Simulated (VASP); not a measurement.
Write the native input for VASP 6.6.1 that does the following.

- Task: single point
- Functional: PBE
- Potentials or basis: VASP PAW PBE potentials, release 64 (Ba_sv, Tl_d, N)
- Cutoff: 600 eV
- k mesh: 3 × 3 × 2
- Occupations: gaussian, width 0.15 eV
- Spin: no spin polarisation
- Dipole correction: no
- Further INCAR settings: ALGO = Normal; EDIFF = 1e-06; NBANDS = 37

The structure of BaTlN lies in POSCAR:

```
BaTlN
1.0
    4.4120611405      0.0000000026      0.0000000000
   -2.2060305725      3.8209570294      0.0000000000
    0.0000000000      0.0000000000      9.1605133475
Ba Tl N
2 2 2
Direct
    0.0000000000      0.0000000000      0.5000000000
    0.0000000000      0.0000000000      0.0000000000
    0.6666666667      0.3333333333      0.7500000000
    0.3333333333      0.6666666667      0.2500000000
    0.6666666667      0.3333333333      0.2500000000
    0.3333333333      0.6666666667      0.7500000000
```

The cell was generated, and may not be a known phase.

The input as run:

INCAR

```
SYSTEM = BaTlN
PREC = Accurate
ENCUT = 600
EDIFF = 1E-6
ISMEAR = 0
SIGMA = 0.15
LREAL = .False.
LASPH = .True.
NELM = 120
ALGO = Normal
ISIF = 2
LWAVE = .False.
LCHARG = .False.
GGA = PE
NBANDS = 37
GGA_COMPAT = .False.
```

KPOINTS

```
Automatic mesh
0
Gamma
  3 3 2
  0 0 0
```

Potentials or basis: VASP PAW PBE potentials, release 64 (Ba_sv, Tl_d, N).

The run is started by

```bash
$ cat potpaw_PBE.64/Ba_sv/POTCAR potpaw_PBE.64/Tl_d/POTCAR potpaw_PBE.64/N/POTCAR > POTCAR
$ mpirun -np 1 vasp_std > vasp.out
```

It gave:

The pressure is 0.3 GPa and the band gap on the k mesh is zero (bands 28 and 29 overlap by 0.37 eV).

Caveat: the k points lie up to 0.55 Å⁻¹ apart; spin-orbit coupling is left out, which moves the levels of the heavy elements.

Wall time 46 s on 1 thread of Intel Xeon 8481C, on a shared host, peak memory 0.32 GiB.
